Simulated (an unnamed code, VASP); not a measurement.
**Two plane-wave programs on Be2SbP3**

```
Be Sb P
1.0
     2.51225   -3.86150    0.00000
     2.51225    3.86150    0.00000
     0.00000    0.00000    5.94554
Be Sb P
2 1 3
Direct
  0.34098 0.65902 0.00000
  0.65902 0.34098 0.00000
  0.00000 0.00000 0.50000
  0.63806 0.36194 0.50000
  0.36194 0.63806 0.50000
  0.00000 0.00000 0.00000
```

Alike in both runs: task single point; functional PBE; k mesh 4 × 4 × 4; occupations gaussian, width 0.1 eV; no spin polarisation.

|  | VASP | unnamed code |
| --- | --- | --- |
| version | VASP 6.6.1 | unnamed code |
| potentials or method | VASP PAW PBE potentials, release 64 (Be, Sb, P) | scalar-relativistic, plane waves, PAW |
| plane-wave cutoff (eV) | 520 | 420 |
| valence electrons in the cell | 24 | 34 |

|  | VASP | unnamed code | unnamed code less VASP |
| --- | --- | --- | --- |
| gap on the k mesh at the Fermi level (eV) | none | none | - |
| pressure (GPa) | -6.3 | -6.2 | +0.10 |
| traceless stress, the component that is largest in VASP (GPa) | -6.08 | -6.11 | -0.035 |
| rms of the force components (eV/Å) | 0.395 | 0.412 | +0.0169 |

Atom by atom the forces differ by 0.018 eV/Å (rms over components). A gap of «none» marks a metal or a gap that the smearing closes. The functional is the same, so the differences come from potentials, cutoffs and numerics. VASP's potentials hold 24 valence electrons a cell and the unnamed code's 34, so a difference there can come from the potentials and not from the codes.

The k mesh is coarse, so the values compare programs but aren't converged. Neither program's run includes spin-orbit coupling.

How long it took:

|  | VASP | unnamed code |
| --- | --- | --- |
| wall time | not given | 1.8 s |
| run on | 1 core | 1 thread |
| processor | Intel Xeon 6975P-C (Granite Rapids) | Intel Xeon 6975P-C (Granite Rapids) |
| launch command | `mpirun -np 1 vasp_std > vasp.out` | `dft run input.yaml --threads 1 --pin off --max-ram 2560MiB --backend cpu --events-out ev --progress --plain --runs-dir out` |

Each run was timed once on a shared host, so it is rough. A time includes anything else that the run computed. The unnamed code was a development build.
